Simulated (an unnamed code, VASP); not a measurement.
# One calculation of BaTiO3, two programs

```
Ba Ti O
1.0
     2.82767    1.63255    2.31773
    -2.82767    1.63255    2.31773
     0.00000   -3.26511    2.31773
Ba Ti O
1 1 3
Direct
  0.00000 0.00000 0.00000
  0.48600 0.48600 0.48600
  0.50840 0.50840 0.01850
  0.01850 0.50840 0.50840
  0.50840 0.01850 0.50840
```

Alike in both runs: task relaxation of the atoms; functional PBE; k mesh 8 × 8 × 8; occupations fermi-dirac, width 0.02 eV; no spin polarisation.

|  | VASP | unnamed code |
| --- | --- | --- |
| version | VASP 6.6.1 | unnamed code |
| potentials or method | VASP PAW PBE potentials, release 64 (Ba_sv, Ti_sv, O) | plane-wave PAW, scalar-relativistic |
| plane-wave cutoff (eV) | 520 | 420 |
| valence electrons in the cell | 40 | 40 |

|  | VASP | unnamed code | unnamed code less VASP |
| --- | --- | --- | --- |
| gap on the k mesh at the Fermi level, each at its own relaxed structure (eV) | 2.25 | 2.36 | +0.115 |

The unnamed code's warnings: stress scf threshold loose.

Neither program's run includes spin-orbit coupling.

How long it took:

- unnamed code: 48 s of wall time on 1 thread of an Intel Xeon Platinum 8488C (Sapphire Rapids), started by `dft run input.yaml --threads 1 --pin off --max-ram 3072MiB --backend cpu --events-out ev --progress --plain --runs-dir out`.

Each run was timed once on a host shared with other jobs, which can slow it. The unnamed code's time covers its whole relaxation, of 6 steps. The unnamed code was a development build.
